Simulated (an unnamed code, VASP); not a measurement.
**Two plane-wave programs on B2O**

```
B O
1.0
     2.53717    0.00000    0.00000
    -1.26858    2.19725    0.00000
     0.00000    0.00000    9.08024
B O
4 2
Direct
  0.00000 0.00000 0.40431
  0.00000 0.00000 0.59569
  0.66667 0.33333 0.03052
  0.33333 0.66667 0.96948
  0.66667 0.33333 0.34352
  0.33333 0.66667 0.65648
```

Alike in both runs: task single point; functional PBE-based screened hybrid with 45 % exact exchange with a share of 0.45 of exact exchange and HFSCREEN = 0.1; k mesh 8 × 8 × 2; occupations gaussian, width 0.05 eV; no spin polarisation.

|  | VASP | unnamed code |
| --- | --- | --- |
| version | VASP 6.6.1 | unnamed code |
| potentials or method | VASP PAW PBE potentials, release 64 (B, O) | scalar-relativistic, plane waves, PAW |
| plane-wave cutoff (eV) | 520 | 420 |
| valence electrons in the cell | 24 | 24 |

The unnamed code gave:

| Property | Result |
| --- | --- |
| gap on the k mesh at the Fermi level (eV) | none |
| pressure (GPa) | -2.8 |
| traceless stress, the component that is largest in VASP (GPa) | 4.37 |
| rms of the force components (eV/Å) | 0.336 |

What did VASP give for the same quantities?

gap on the k mesh at the Fermi level (eV): none; pressure (GPa): -2.4; traceless stress, the component that is largest in VASP (GPa): 3.76; rms of the force components (eV/Å): 0.342.

VASP's potentials were made for PBE, not for PBE-based screened hybrid with 45 % exact exchange. Atom by atom the forces differ by 0.006 eV/Å (rms over components). A gap of «none» marks a metal or a gap that the smearing closes. The unnamed code's warnings: filled band counts differ across k points, stress exchange threshold loose, stress scf threshold loose.

Cost of the runs:

|  | VASP | unnamed code |
| --- | --- | --- |
| wall time | not given | 38 s |
| run on | 1 core | 4 threads |
| processor | Intel Xeon (Emerald Rapids) | Arm Neoverse V1 |
| launch command | `mpirun -np 1 vasp_std > vasp.out` | `dft run input.yaml --threads 4 --pin off --max-ram 8192MiB --backend cpu --events-out ev --progress --plain --runs-dir out` |

Each time is that of a single run on a host shared with other jobs, which can slow it. A time includes anything else that the run computed. The unnamed code was a development build.
